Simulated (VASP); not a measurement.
# ZrO2 (Fm-3m) in VASP: vibrations by perturbation theory with LDA

Aim: the vibrations by perturbation theory of ZrO2 with LDA.

All numbers are computed with VASP 6.6.1; they aren't measurements. Logs are shortened: lines on timing, memory, paths and dates and some standing lists are left out, and cuts for length are marked.

## Step 1: The cell of the first run

The structure is cubic, space group Fm-3m (No. 225). Conventional cell: a = 5.027 Å, b = 5.027 Å, c = 5.027 Å, α = 90.00°, β = 90.00°, γ = 90.00°. Zr (site symmetry m-3m) has 8 O at 2.18 Å within 2.9 Å. O (site symmetry -43m) has 4 Zr at 2.18 Å and 6 O at 2.51 Å within 2.9 Å.

## Step 2: Vibrations by perturbation theory, LDA

The input, INCAR:

```
SYSTEM = ZrO2
PREC     = Accurate       ! precision mode
ENCUT    = 600            ! plane-wave cutoff, eV
EDIFF    = 1E-8           ! SCF threshold, eV
ISMEAR   = 0              ! smearing method
SIGMA    = 0.01           ! smearing width, eV
LREAL    = .False.        ! projectors in reciprocal space
LASPH    = .True.         ! aspherical terms in the spheres
NELM     = 120            ! most SCF steps
ALGO     = Normal         ! electronic algorithm
ISIF     = 2              ! what is computed and relaxed
LWAVE    = .False.        ! write WAVECAR
LCHARG   = .False.        ! write CHGCAR
NBANDS   = 19             ! bands
IBRION   = 8              ! ionic algorithm
NSW      = 1              ! ionic steps
LEPSILON = .True.         ! dielectric tensor by DFPT
GGA_COMPAT= .False.
```

The input, KPOINTS:

```
regular mesh
0
Gamma
  6 6 6
  0 0 0
```

The input, POSCAR:

```
ZrO2
1.0
    0.0000000000      2.5132563593      2.5132563593
    2.5132563593      0.0000000000      2.5132563593
    2.5132563593      2.5132563593      0.0000000000
Zr O
1 2
Direct
    0.0000000000      0.0000000000      0.0000000000
    0.2500000000      0.2500000000      0.2500000000
    0.7500000000      0.7500000000      0.7500000000
```

Potentials or basis: VASP PAW LDA potentials, release 64 (Zr_sv, O).

Launch:

```console
$ cat potpaw_LDA.64/Zr_sv/POTCAR potpaw_LDA.64/O/POTCAR > POTCAR
$ mpirun -np 1 vasp_std > vasp.out
```

OUTCAR:

```text
SYSTEM = ZrO2
   PREC = Accurate
   ENCUT = 600
   EDIFF = 1E-8
   ISMEAR = 0
   LREAL = .False.
   LASPH = .True.
   NELM = 120
   ISIF = 2
   IBRION = 8
   NSW = 1
   LEPSILON = .True.

 ion  position               nearest neighbor table
   1  0.000  0.000  0.000-   2 2.18   3 2.18   3 2.18   3 2.18   3 2.18   2 2.18   2 2.18   2 2.18

   2  0.250  0.250  0.250-   1 2.18   1 2.18   1 2.18   1 2.18
   3  0.750  0.750  0.750-   1 2.18   1 2.18   1 2.18   1 2.18

  LATTYP: Found a face centered cubic cell.
 ALAT       =     5.0265127186

  Lattice vectors:

 A1 = (   0.0000000000,   2.5132563593,   2.5132563593)
 A2 = (   2.5132563593,   0.0000000000,   2.5132563593)
 A3 = (   2.5132563593,   2.5132563593,   0.0000000000)

Analysis of symmetry for initial positions (statically):
=====================================================================
 Subroutine PRICEL returns:
 Original cell was already a primitive cell.

 Routine SETGRP: Setting up the symmetry group for a
 face centered cubic supercell.

 Subroutine GETGRP returns: Found 48 space group operations
 (whereof 48 operations were pure point group operations)
 out of a pool of 48 trial point group operations.

The static configuration has the point symmetry O_h .

Analysis of symmetry for dynamics (positions and initial velocities):
=====================================================================
 Subroutine PRICEL returns:
 Original cell was already a primitive cell.

 Routine SETGRP: Setting up the symmetry group for a
 face centered cubic supercell.

 Subroutine GETGRP returns: Found 48 space group operations
 (whereof 48 operations were pure point group operations)
 out of a pool of 48 trial point group operations.

The dynamic configuration has the point symmetry O_h .

 Subroutine INISYM returns: Found 48 space group operations
 (whereof 48 operations are pure point group operations),
 and found     1 'primitive' translations
[... 589 lines left out ...]
  x     0.00000     0.00000     0.00000     0.00000     0.00000     0.00000
  y     0.00000     0.00000     0.00000     0.00000     0.00000     0.00000
  z     0.00000     0.00000     0.00000     0.00000     0.00000     0.00000

 PIEZOELECTRIC TENSOR (including local field effects)  for field in x, y, z        (C/m^2)
          XX          YY          ZZ          XY          YZ          ZX
  --------------------------------------------------------------------------------
  x     0.00000     0.00000     0.00000     0.00000     0.00000     0.00000
  y     0.00000     0.00000     0.00000     0.00000     0.00000     0.00000
  z     0.00000     0.00000     0.00000     0.00000     0.00000     0.00000

 BORN EFFECTIVE CHARGES (including local field effects) (in |e|, cummulative output)
 ---------------------------------------------------------------------------------
 ion    1
    1     5.74348     0.00000     0.00000
    2     0.00000     5.74348     0.00000
    3     0.00000     0.00000     5.74348
 ion    2
    1    -2.87174     0.00000     0.00000
    2     0.00000    -2.87174     0.00000
    3     0.00000     0.00000    -2.87174
 ion    3
    1    -2.87174     0.00000     0.00000
    2     0.00000    -2.87174     0.00000
    3     0.00000     0.00000    -2.87174

 INTERNAL STRAIN TENSOR FOR ION    3 for displacements in x,y,z  (eV/Angst):
          X           Y           Z          XY          YZ          ZX
  --------------------------------------------------------------------------------
  x     0.00000     0.00000     0.00000     0.00000     8.15741     0.00000
  y     0.00000     0.00000     0.00000     0.00000     0.00000     8.15741
  z     0.00000     0.00000     0.00000     8.15741     0.00000     0.00000

 SECOND DERIVATIVES (NOT SYMMETRIZED)
 ------------------------------------
               1X          1Y          1Z          2X          2Y          2Z          3X          3Y          3Z
  1X    -6.311996    0.000000    0.000000    3.155998    0.000000    0.000000    3.155998    0.000000    0.000000
  1Y     0.000000   -6.311996    0.000000    0.000000    3.155998    0.000000    0.000000    3.155998    0.000000
  1Z     0.000000    0.000000   -6.311996    0.000000    0.000000    3.155998    0.000000    0.000000    3.155998
  2X     3.144376    0.000000    0.000000  -11.571044    0.000000    0.000000    8.426669    0.000000    0.000000
  2Y     0.000000    3.144376    0.000000    0.000000  -11.571044    0.000000    0.000000    8.426669    0.000000
  2Z     0.000000    0.000000    3.144376    0.000000    0.000000  -11.571044    0.000000    0.000000    8.426669
  3X     3.144376    0.000000    0.000000    8.426669    0.000000    0.000000  -11.571044    0.000000    0.000000
  3Y     0.000000    3.144376    0.000000    0.000000    8.426669    0.000000    0.000000  -11.571044    0.000000
  3Z     0.000000    0.000000    3.144376    0.000000    0.000000    8.426669    0.000000    0.000000  -11.571044

 Eigenvectors and eigenvalues of the dynamical matrix
 ----------------------------------------------------

   1 f  =   17.477564 THz   109.814773 2PiTHz  582.988779 cm-1    72.281364 meV
             X         Y         Z           dx          dy          dz
      0.000000  0.000000  0.000000     0.000000    0.000000    0.000000
      1.256628  1.256628  1.256628    -0.704976    0.054852   -0.000000
      3.769885  3.769885  3.769885     0.704976   -0.054852   -0.000000
[... 43 lines left out ...]
   9 f/i=    0.006524 THz     0.040991 2PiTHz    0.217613 cm-1     0.026981 meV
             X         Y         Z           dx          dy          dz
      0.000000  0.000000  0.000000    -0.073360   -0.834123   -0.196106
      1.256628  1.256628  1.256628    -0.030780   -0.349975   -0.082281
      3.769885  3.769885  3.769885    -0.030780   -0.349975   -0.082281

--------------------------------------------------------------------------------------------------------

 MACROSCOPIC STATIC DIELECTRIC TENSOR IONIC CONTRIBUTION
 ------------------------------------------------------
          29.822343    -0.000000    -0.000000
          -0.000000    29.822343    -0.000000
          -0.000000    -0.000000    29.822343
 ------------------------------------------------------

 ELASTIC MODULI CONTR FROM IONIC RELAXATION (kBar)
 Direction    XX          YY          ZZ          XY          YZ          ZX
 --------------------------------------------------------------------------------
 XX          -0.0000     -0.0000     -0.0000     -0.0000     -0.0000     -0.0000
 YY          -0.0000     -0.0000     -0.0000     -0.0000     -0.0000     -0.0000
 ZZ          -0.0000     -0.0000     -0.0000     -0.0000     -0.0000     -0.0000
 XY          -0.0000     -0.0000     -0.0000   -335.8339     -0.0000      0.0000
 YZ          -0.0000     -0.0000     -0.0000     -0.0000   -335.8339      0.0000
 ZX          -0.0000     -0.0000     -0.0000      0.0000     -0.0000   -335.8339
 --------------------------------------------------------------------------------

 PIEZOELECTRIC TENSOR IONIC CONTR  for field in x, y, z        (C/m^2)
          XX          YY          ZZ          XY          YZ          ZX
  --------------------------------------------------------------------------------
  x     0.00000    -0.00000    -0.00000    -0.00000    -0.00000    -0.00000
  y    -0.00000    -0.00000    -0.00000    -0.00000     0.00000    -0.00000
  z     0.00000     0.00000     0.00000     0.00000     0.00000    -0.00000
```

OSZICAR:

```text
N       E                     dE             d eps       ncg     rms          rms(c)
DAV:   1     0.200702561472E+03    0.20070E+03   -0.15610E+04   608   0.146E+03
DAV:   2    -0.268589683740E+02   -0.22756E+03   -0.22000E+03   739   0.371E+02
DAV:   3    -0.371771615576E+02   -0.10318E+02   -0.10262E+02   816   0.748E+01
[... 246 lines left out ...]
RMM:   9    -0.361538718553E+00    0.35503E-06    0.61253E-07  3909   0.175E-03    0.928E-05
RMM:  10    -0.361538247015E+00    0.47154E-06    0.11011E-06  3909   0.820E-04    0.466E-05
RMM:  11    -0.361538245355E+00    0.16604E-08    0.98666E-07  4098   0.381E-04    0.153E-05
RMM:  12    -0.361538138229E+00    0.10713E-06    0.26931E-07  4098   0.192E-04    0.392E-06
RMM:  13    -0.361538147752E+00   -0.95226E-08    0.23079E-07  4171   0.972E-05    0.504E-06
RMM:  14    -0.361538146727E+00    0.10248E-08    0.49970E-08  4171   0.548E-05    0.857E-07
 Linear response finished
```

Wall time 4.3 min (1 thread of Intel Xeon 8259CL, shared host); peak memory 0.25 GiB.

What came out:

| Item | Value |
| --- | --- |
| Electronic dielectric tensor (diagonal) | 5.82 |
| Born charges (mean of the diagonal) | Zr +5.74; O -2.87 e |
| Highest phonon frequency at Γ, LO-TO splitting left out | 583 cm⁻¹ |

Phonon frequencies in cm⁻¹ (negative: imaginary):
```csv
q point,frequencies
"(0.000, 0.000, 0.000)",0 0 0 269 269 269 583 583 583
```

Electronic dielectric tensor:
```
5.82 0.00 0.00
0.00 5.82 0.00
0.00 0.00 5.82
```

Born effective charge tensors (e):
atom 1, Zr
```
5.74 0.00 0.00
0.00 5.74 0.00
0.00 0.00 5.74
```
atom 2, O
```
-2.87  0.00  0.00
 0.00 -2.87  0.00
 0.00  0.00 -2.87
```
atom 3, O
```
-2.87  0.00  0.00
 0.00 -2.87  0.00
 0.00  0.00 -2.87
```

Caveat: the k points lie up to 0.36 Å⁻¹ apart.
